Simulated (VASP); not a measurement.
# Sr4Sc (Im-3m) in VASP: single point with PBE

Aim: the single point of Sr4Sc with PBE.

Everything below comes from runs of VASP 6.6.1. Logs are shortened: lines on timing, memory, paths and dates and some standing lists are left out, and cuts for length are marked.

## 1. The cell of the first run

It takes space group Im-3m (No. 229, cubic). The conventional cell has a = 8.173 Å, b = 8.173 Å, c = 8.173 Å, α = 90.00°, β = 90.00°, γ = 90.00°. Sr (site symmetry -3m) has 2 Sc at 3.54 Å and 6 Sr at 4.09 Å within 4.7 Å. Sc (site symmetry m-3m) has 8 Sr at 3.54 Å within 4.7 Å.

The cell was generated, and may not be a known phase.

## 2. Single point, PBE

INCAR

```
PREC     = Accurate       # precision mode
ENCUT    = 500            # plane-wave cutoff, eV
EDIFF    = 1E-6           # SCF threshold, eV
ISMEAR   = 0              # smearing method
SIGMA    = 0.2            # smearing width, eV
LREAL    = False          # projectors in reciprocal space
LASPH    = True           # aspherical terms in the spheres
NELM     = 120            # most SCF steps
ALGO     = Normal         # electronic algorithm
ISIF     = 2              # what is computed and relaxed
LWAVE    = False          # write WAVECAR
LCHARG   = False          # write CHGCAR
GGA      = PE             # functional
NBANDS   = 34             # bands
GGA_COMPAT= False
```

KPOINTS

```
regular mesh
0
Gamma
  3 3 3
```

POSCAR

```
Sr4Sc
1.0
   -4.0864311371      4.0864311371      4.0864311371
    4.0864311371     -4.0864311371      4.0864311371
    4.0864311371      4.0864311371     -4.0864311371
Sr Sc
4 1
Direct
    0.5000000000      0.5000000000      0.5000000000
    0.0000000000      0.0000000000      0.5000000000
    0.0000000000      0.5000000000      0.0000000000
    0.5000000000      0.0000000000      0.0000000000
    0.0000000000      0.0000000000      0.0000000000
```

Potentials or basis: VASP PAW PBE potentials, release 64 (Sr_sv, Sc_sv).

Started as:

```bash
$ cat potpaw_PBE.64/Sr_sv/POTCAR potpaw_PBE.64/Sc_sv/POTCAR > POTCAR
$ mpirun -np 1 vasp_std > vasp.out
```

OUTCAR:

```text
PREC = Accurate
   ENCUT = 500
   EDIFF = 1E-6
   ISMEAR = 0
   LREAL = False
   LASPH = True
   NELM = 120
   ISIF = 2
   GGA = PE

 ion  position               nearest neighbor table
   1  0.500  0.500  0.500-   5 3.54   5 3.54   4 4.09   2 4.09   4 4.09   3 4.09   2 4.09   3 4.09

   2  0.000  0.000  0.500-   5 3.54   5 3.54   4 4.09   1 4.09   3 4.09   3 4.09   4 4.09   1 4.09

   3  0.000  0.500  0.000-   5 3.54   5 3.54   4 4.09   1 4.09   2 4.09   2 4.09   1 4.09   4 4.09

   4  0.500  0.000  0.000-   5 3.54   5 3.54   3 4.09   1 4.09   1 4.09   2 4.09   2 4.09   3 4.09

   5  0.000  0.000  0.000-   1 3.54   2 3.54   3 3.54   4 3.54   2 3.54   3 3.54   4 3.54   1 3.54

  LATTYP: Found a body centered cubic cell.
 ALAT       =     8.1728622742

  Lattice vectors:

 A1 = (  -4.0864311371,   4.0864311371,   4.0864311371)
 A2 = (   4.0864311371,  -4.0864311371,   4.0864311371)
 A3 = (   4.0864311371,   4.0864311371,  -4.0864311371)

Analysis of symmetry for initial positions (statically):
=====================================================================
 Subroutine PRICEL returns:
 Original cell was already a primitive cell.

 Routine SETGRP: Setting up the symmetry group for a
 body centered cubic supercell.

 Subroutine GETGRP returns: Found 48 space group operations
 (whereof 48 operations were pure point group operations)
 out of a pool of 48 trial point group operations.

The static configuration has the point symmetry O_h .

Analysis of symmetry for dynamics (positions and initial velocities):
=====================================================================
 Subroutine PRICEL returns:
 Original cell was already a primitive cell.

 Routine SETGRP: Setting up the symmetry group for a
 body centered cubic supercell.

 Subroutine GETGRP returns: Found 48 space group operations
 (whereof 48 operations were pure point group operations)
 out of a pool of 48 trial point group operations.

The dynamic configuration has the point symmetry O_h .

 Subroutine INISYM returns: Found 48 space group operations
 (whereof 48 operations are pure point group operations),
 and found     1 'primitive' translations

----------------------------------------------------------------------------------------

                                     Primitive cell

  volume of cell :     272.9559

  direct lattice vectors                    reciprocal lattice vectors
    -4.086431137  4.086431137  4.086431137     0.000000000  0.122356155  0.122356155
     4.086431137 -4.086431137  4.086431137     0.122356155  0.000000000  0.122356155
     4.086431137  4.086431137 -4.086431137     0.122356155  0.122356155  0.000000000

  length of vectors
     7.077906351  7.077906351  7.077906351     0.173037733  0.173037733  0.173037733

  position of ions in fractional coordinates (direct lattice)
     0.500000000  0.500000000  0.500000000
     0.000000000  0.000000000  0.500000000
     0.000000000  0.500000000  0.000000000
     0.500000000  0.000000000  0.000000000
     0.000000000  0.000000000  0.000000000

  ion indices of the primitive-cell ions
   primitive index   ion index
                 1           1
                 2           2
                 3           3
                 4           4
                 5           5

----------------------------------------------------------------------------------------

 KPOINTS: regular mesh

Automatic generation of k-mesh.
 Grid dimensions read from file:
 generate k-points for:    3    3    3

 Generating k-lattice:

  Cartesian coordinates                     Fractional coordinates (reciprocal lattice)
     0.000000000  0.040785385  0.040785385     0.333333333  0.000000000  0.000000000
     0.040785385  0.000000000  0.040785385     0.000000000  0.333333333  0.000000000
     0.040785385  0.040785385  0.000000000     0.000000000  0.000000000  0.333333333

  Length of vectors
     0.057679244  0.057679244  0.057679244

  Shift w.r.t. Gamma in fractional coordinates (k-lattice)
     0.000000000  0.000000000  0.000000000

 Subroutine IBZKPT returns following result:
 ===========================================

 Found      4 irreducible k-points:

 Following reciprocal coordinates:
            Coordinates               Weight
  0.000000  0.000000  0.000000      1.000000
  0.333333  0.000000  0.000000     12.000000
  0.333333  0.333333  0.000000      8.000000
 -0.333333  0.333333  0.333333      6.000000
   k-points           NKPTS =      4   k-points in BZ     NKDIM =      4   number of bands    NBANDS=     34
   number of dos      NEDOS =    301   number of ions     NIONS =      5
   total plane-waves  NPLWV = 157464
   dimension x,y,z NGX =    54 NGY =   54 NGZ =   54
   dimension x,y,z NGXF=   108 NGYF=  108 NGZF=  108
   ions per type =               4   1
   NGX,Y,Z   is equivalent  to a cutoff of  12.68, 12.68, 12.68 a.u.
   NGXF,Y,Z  is equivalent  to a cutoff of  25.37, 25.37, 25.37 a.u.
 SYSTEM =  unknown system
   PREC   = accura    normal or accurate (medium, high low for compatibility)
   ISTART =      0    job   : 0-new  1-cont  2-samecut
   ICHARG =      2    charge: 1-file 2-atom 10-const
   ISPIN  =      1    spin polarized calculation?
   LNONCOLLINEAR =      F non collinear calculations
   LSORBIT =      F    spin-orbit coupling
   LASPH  =      T    aspherical Exc in radial PAW
   ENCUT  =  500.0 eV  36.75 Ry    6.06 a.u.  12.90 12.90 12.90*2*pi/ulx,y,z
   NELM   =    120;   NELMIN=  2; NELMDL= -5     # of ELM steps
   EDIFF  = 0.1E-05   stopping-criterion for ELM
   LREAL  =      F    real-space projection
   EDIFFG = 0.1E-04   stopping-criterion for IOM
   NSW    =      0    number of steps for IOM
   IBRION =     -1    ionic relax: 0-MD 1-quasi-New 2-CG
   NFREE  =      0    steps in history (QN), initial steepest desc. (CG)
   ISIF   =      2    stress and relaxation
   ISYM   =      2    0-nonsym 1-usesym 2-fastsym
   POTIM  = 0.5000    time-step for ionic-motion
   TEBEG  =    0.0;   TEEND  =   0.0 temperature during run
   PSTRESS=    0.0 pullay stress
   NELECT =      51.0000    total number of electrons
   NUPDOWN=      -1.0000    fix difference up-down
   EMIN   =  10.00;   EMAX   =-10.00  energy-range for DOS
   EFERMI =   0.00;   METHOD = LEGACY
   ISMEAR =     0;   SIGMA  =   0.20  broadening in eV -4-tet -1-fermi 0-gaus
   EFERMI_NEDOS =   21; number of points for ismear=-14 and -15
   IALGO  =     38    algorithm
   IMIX   =      4    mixing-type and parameters
     AMIX     =   0.40;   BMIX     =  1.00
     AMIX_MAG =   1.60;   BMIX_MAG =  1.00
  volume/ion in A,a.u.               =      54.59       368.40
  Fermi-wavevector in a.u.,A,eV,Ry     =   0.935910  1.768613 11.917715  0.875927
  Thomas-Fermi vector in A             =   2.062866
   LORBIT       =      0    0 simple, 1 ext, 2 COOP (PROOUT), +10 PAW based schemes
   GGA     = PE    functional components
   LHFCALC =     F    Hartree Fock is set to
   AEXX    =    0.0000 exact exchange contribution
   IVDW    =     0    specifies the selected vdW correction
   LEPSILON=     F    determine dielectric tensor
   LRPA    =     F    only Hartree local field effects (RPA)
 non-spin polarized calculation
 Gauss-broadening in eV      SIGMA  =   0.20
  energy-cutoff  :      500.00
  volume of cell :      272.96
 maximum number of plane-waves:      6963
 NGX is ok and might be reduce to    54

 number of electron      51.0000006 magnetization

 Free energy of the ion-electron system (eV)
  ---------------------------------------------------
  ext. energy  EPLUGINS =         0.00000000
  ---------------------------------------------------
  free energy    TOTEN  =       -10.32894155 eV

  energy without entropy =      -10.12337551  energy(sigma->0) =      -10.22615853

 E-fermi :   1.1014     XC(G=0):  -7.2025

 val. band max:        1.0838541486   @ k =  -0.3333   0.3333   0.3333
 cond. band min:       1.1030771421   @ k =   0.3333   0.0000   0.0000
 fundamental gap:      0.0192229936
 Fermi energy:         1.1013669581

 k-point     1 :       0.0000    0.0000    0.0000
  band No.  band energies     occupation
      1     -48.9465      2.00000
      2     -35.2914      2.00000
      3     -35.2746      2.00000
      4     -35.2746      2.00000
      5     -35.2746      2.00000
      6     -27.5825      2.00000
[... 26 lines left out ...]
     33       3.0247      0.00000
     34       3.0292      0.00000

 k-point     2 :       0.3333    0.0000    0.0000
  band No.  band energies     occupation
      1     -48.9465      2.00000
      2     -35.2872      2.00000
      3     -35.2788      2.00000
      4     -35.2746      2.00000
      5     -35.2746      2.00000
      6     -27.5824      2.00000
[... 26 lines left out ...]
     33       2.3888      0.00000
     34       2.6631      0.00000

 k-point     3 :       0.3333    0.3333    0.0000
  band No.  band energies     occupation
      1     -48.9465      2.00000
      2     -35.2809      2.00000
      3     -35.2809      2.00000
      4     -35.2809      2.00000
      5     -35.2725      2.00000
      6     -27.5823      2.00000
[... 26 lines left out ...]
     33       2.4941      0.00000
     34       2.4942      0.00000

 k-point     4 :      -0.3333    0.3333    0.3333
  band No.  band energies     occupation
      1     -48.9465      2.00000
      2     -35.2851      2.00000
      3     -35.2809      2.00000
      4     -35.2809      2.00000
      5     -35.2684      2.00000
      6     -27.5818      2.00000
[... 26 lines left out ...]
     33       2.2202      0.00000
     34       2.5719      0.00000

------------------------ aborting loop because EDIFF is reached ----------------------------------------

  FORCE on cell =-STRESS in cart. coord.  units (eV):
  Direction    XX          YY          ZZ          XY          YZ          ZX
  --------------------------------------------------------------------------------------
  -------------------------------------------------------------------------------------
  Total        0.6638245      0.6638245      0.6638245      0.0000000      0.0000000     -0.0000000
  in kB        3.8964697      3.8964697      3.8964697      0.0000000      0.0000000     -0.0000000
  external PRESSURE =       3.8964697 kB  Pullay stress =       0.0000000 kB

 VOLUME and BASIS-vectors are now :
 -----------------------------------------------------------------------------
  energy-cutoff  :      500.00
  volume of cell :      272.96
      direct lattice vectors                 reciprocal lattice vectors
    -4.086431137  4.086431137  4.086431137     0.000000000  0.122356155  0.122356155
     4.086431137 -4.086431137  4.086431137     0.122356155  0.000000000  0.122356155
     4.086431137  4.086431137 -4.086431137     0.122356155  0.122356155  0.000000000

 POSITION                                       TOTAL-FORCE (eV/Angst)
 -----------------------------------------------------------------------------------
      2.04322      2.04322      2.04322         0.000000      0.000000      0.000000
      2.04322      2.04322     -2.04322         0.000000      0.000000      0.000000
      2.04322     -2.04322      2.04322        -0.000000     -0.000000     -0.000000
     -2.04322      2.04322      2.04322        -0.000000     -0.000000     -0.000000
      0.00000      0.00000      0.00000         0.000000     -0.000000     -0.000000
 -----------------------------------------------------------------------------------
    total drift:                               -0.000000      0.000000     -0.000000

  FREE ENERGIE OF THE ION-ELECTRON SYSTEM (eV)
  ---------------------------------------------------
  free  energy   TOTEN  =       -10.3289415479 eV

  energy  without entropy=      -10.1233755051  energy(sigma->0) =      -10.22615853
```

Run time: 82 s. Hardware: 1 thread of Intel Xeon (Emerald Rapids), shared host; peak memory 0.39 GiB.

What came out:

```yaml
Free_energy: -10.3289 eV
Pressure: 0.4 GPa
Band_gap_on_the_k_mesh: zero (an odd number of electrons rules out a gap without spin polarisation)
```

Caveat: the k points lie up to 0.36 Å⁻¹ apart, too coarse for converged energies and pressures of a metal.
